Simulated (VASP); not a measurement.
A run of VASP 6.6.1 is set up as follows.

The input INCAR:

```
PREC = Accurate
ENCUT = 520
EDIFF = 1E-6
ISMEAR = 0
SIGMA = 0.1
LREAL = Auto
LASPH = True
NELM = 100
ALGO = Normal
ISIF = 2
LWAVE = False
LCHARG = False
GGA = PE
IBRION = 2
NSW = 80
EDIFFG = -0.003
LUSENCCL = False
```

KPOINTS

```
regular mesh
0
Gamma
  2 2 2
```

The input POSCAR:

```
BC63
1.0
    7.1433410209      0.0000000000      0.0000000000
    0.0000000000      7.1433410209      0.0000000000
    0.0000000000      0.0000000000      7.1433410209
B C
1 63
Direct
    0.0000000000      0.0000000000      0.0000000000
    0.0000000000      0.0000000000      0.5000000000
    0.0000000000      0.5000000000      0.0000000000
    0.0000000000      0.5000000000      0.5000000000
    0.5000000000      0.0000000000      0.0000000000
    0.5000000000      0.0000000000      0.5000000000
    0.5000000000      0.5000000000      0.0000000000
    0.5000000000      0.5000000000      0.5000000000
    0.0000000000      0.2500000000      0.2500000000
    0.0000000000      0.2500000000      0.7500000000
    0.0000000000      0.7500000000      0.2500000000
    0.0000000000      0.7500000000      0.7500000000
    0.5000000000      0.2500000000      0.2500000000
    0.5000000000      0.2500000000      0.7500000000
    0.5000000000      0.7500000000      0.2500000000
    0.5000000000      0.7500000000      0.7500000000
    0.2500000000      0.0000000000      0.2500000000
    0.2500000000      0.0000000000      0.7500000000
    0.2500000000      0.5000000000      0.2500000000
    0.2500000000      0.5000000000      0.7500000000
    0.7500000000      0.0000000000      0.2500000000
    0.7500000000      0.0000000000      0.7500000000
    0.7500000000      0.5000000000      0.2500000000
    0.7500000000      0.5000000000      0.7500000000
    0.2500000000      0.2500000000      0.0000000000
    0.2500000000      0.2500000000      0.5000000000
    0.2500000000      0.7500000000      0.0000000000
    0.2500000000      0.7500000000      0.5000000000
    0.7500000000      0.2500000000      0.0000000000
    0.7500000000      0.2500000000      0.5000000000
    0.7500000000      0.7500000000      0.0000000000
    0.7500000000      0.7500000000      0.5000000000
    0.1250000000      0.1250000000      0.1250000000
    0.1250000000      0.1250000000      0.6250000000
    0.1250000000      0.6250000000      0.1250000000
    0.1250000000      0.6250000000      0.6250000000
    0.6250000000      0.1250000000      0.1250000000
    0.6250000000      0.1250000000      0.6250000000
    0.6250000000      0.6250000000      0.1250000000
    0.6250000000      0.6250000000      0.6250000000
    0.1250000000      0.3750000000      0.3750000000
    0.1250000000      0.3750000000      0.8750000000
    0.1250000000      0.8750000000      0.3750000000
    0.1250000000      0.8750000000      0.8750000000
    0.6250000000      0.3750000000      0.3750000000
    0.6250000000      0.3750000000      0.8750000000
    0.6250000000      0.8750000000      0.3750000000
    0.6250000000      0.8750000000      0.8750000000
    0.3750000000      0.1250000000      0.3750000000
    0.3750000000      0.1250000000      0.8750000000
    0.3750000000      0.6250000000      0.3750000000
    0.3750000000      0.6250000000      0.8750000000
    0.8750000000      0.1250000000      0.3750000000
    0.8750000000      0.1250000000      0.8750000000
    0.8750000000      0.6250000000      0.3750000000
    0.8750000000      0.6250000000      0.8750000000
    0.3750000000      0.3750000000      0.1250000000
    0.3750000000      0.3750000000      0.6250000000
    0.3750000000      0.8750000000      0.1250000000
    0.3750000000      0.8750000000      0.6250000000
    0.8750000000      0.3750000000      0.1250000000
    0.8750000000      0.3750000000      0.6250000000
    0.8750000000      0.8750000000      0.1250000000
    0.8750000000      0.8750000000      0.6250000000
```

Potentials or basis: VASP PAW PBE potentials, release 64 (B, C).

Run with:

```console
$ cat potpaw_PBE.64/B/POTCAR potpaw_PBE.64/C/POTCAR > POTCAR
$ mpirun -np 1 vasp_std > vasp.out
```

Predict the band gap on the k mesh.

zero (an odd number of electrons rules out a gap without spin polarisation).

Predict the energy gained by relaxing.

2.4 meV/atom.

Forces in eV/Å, atoms in the order of the input:
```
B    0.000  0.000  0.000
C    0.000  0.000  0.000
C    0.000  0.000  0.000
C    0.000  0.000  0.000
C    0.000  0.000  0.000
C    0.000  0.000  0.000
C    0.000  0.000  0.000
C    0.000  0.000  0.000
C   -0.002  0.000  0.000
C    0.002  0.000  0.000
C    0.002  0.000  0.000
C   -0.002  0.000  0.000
C    0.001  0.000  0.000
C   -0.001  0.000  0.000
C   -0.001  0.000  0.000
C    0.001  0.000  0.000
C    0.000 -0.002  0.000
C    0.000  0.002  0.000
C    0.000  0.001  0.000
C    0.000 -0.001  0.000
C    0.000  0.002  0.000
C    0.000 -0.002  0.000
C    0.000 -0.001  0.000
C    0.000  0.001  0.000
C    0.000  0.000 -0.002
C    0.000  0.000  0.001
C    0.000  0.000  0.002
C    0.000  0.000 -0.001
C    0.000  0.000  0.002
C    0.000  0.000 -0.001
C    0.000  0.000 -0.002
C    0.000  0.000  0.001
C    0.000  0.000  0.000
C    0.001  0.001  0.000
C    0.001  0.000  0.001
C    0.000  0.000  0.000
C    0.000  0.001  0.001
C    0.000  0.000  0.000
C    0.000  0.000  0.000
C   -0.001 -0.001 -0.001
C    0.000  0.000  0.000
C    0.001  0.000 -0.001
C    0.001 -0.001  0.000
C    0.000  0.000  0.000
C   -0.001  0.001  0.001
C    0.000  0.000  0.000
C    0.000  0.000  0.000
C    0.000 -0.001 -0.001
C    0.000  0.000  0.000
C    0.000  0.001 -0.001
C    0.001 -0.001  0.001
C    0.000  0.000  0.000
C   -0.001  0.001  0.000
C    0.000  0.000  0.000
C    0.000  0.000  0.000
C   -0.001  0.000 -0.001
C    0.000  0.000  0.000
C    0.001  0.001 -0.001
C    0.000 -0.001  0.001
C    0.000  0.000  0.000
C   -0.001  0.000  0.001
C    0.000  0.000  0.000
C    0.000  0.000  0.000
C   -0.001 -0.001  0.000
```

Caveat: the k points lie up to 0.44 Å⁻¹ apart, too coarse for converged energies and pressures of a metal; an odd number of electrons without spin polarisation forces a metal; a magnetic or distorted state may lie lower.

The PBE relaxation behind this (64 atoms in its input) needed 14 min of wall time on one NVIDIA H100 GPU, with one MPI rank of AMD EPYC 7R13 (Zen 3). The host and GPU were shared, so the time is rough.
